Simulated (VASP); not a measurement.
Runs of VASP 6.6.1 on CuO. The structure is cubic, space group Pm-3m (No. 221). Conventional cell: a = 2.553 Å, b = 2.553 Å, c = 2.553 Å, α = 90.00°, β = 90.00°, γ = 90.00°. Cu (site symmetry m-3m) has 8 O at 2.21 Å and 6 Cu at 2.55 Å within 2.9 Å. Within 2.9 Å of O (site symmetry m-3m) lie 8 Cu at 2.21 Å and 6 O at 2.55 Å. 

| spin | fixed moment (μB) | gap on the mesh (eV) | pressure (GPa) | moment (μB) |
| --- | --- | --- | --- | --- |
| collinear | - | none | 7.4 | 1.00 |
| collinear, zero start | 0.0 | - | 4.6 | 0.00 |
| collinear, ferromagnetic start | - | none | (a) | 1.00 |
| off | - | none | 4.7 | - |

Alike in all rows: task single point; level PBEsol+U; potentials or basis VASP PAW PBE potentials, release 64 (Cu, O); Cu d U = 4.0 eV; cell as given; k mesh 7 × 7 × 7; cutoff (eV) 600; smearing gaussian 0.05 eV.

Task: Fill in the values left out.

Result: (a) 7.7.

Caveats: the cell stands under pressure; the PAW data sets were made with another functional, which shifts forces and pressure a little; a cell with one magnetic atom can't hold antiferromagnetic order, which such compounds often take (at least some runs); the total moment is fixed, so each spin has its own Fermi level (at least some runs); an odd number of electrons without spin polarisation forces a metal (at least some runs); a magnetic or distorted state may lie lower (at least some runs); U without spin polarisation on a metal has little footing (at least some runs).

A gap of «none» marks levels without a gap at the run's occupations.

Timing: 4 timed runs behind this (PBEsol+U single point; inputs of 2 atoms) took 5.5 to 24 s of wall time each, on one MPI rank of Intel Xeon 8481C. Launch command: `mpirun -np 1 vasp_std > vasp.out`. The hosts were shared with other jobs, which can slow a run.
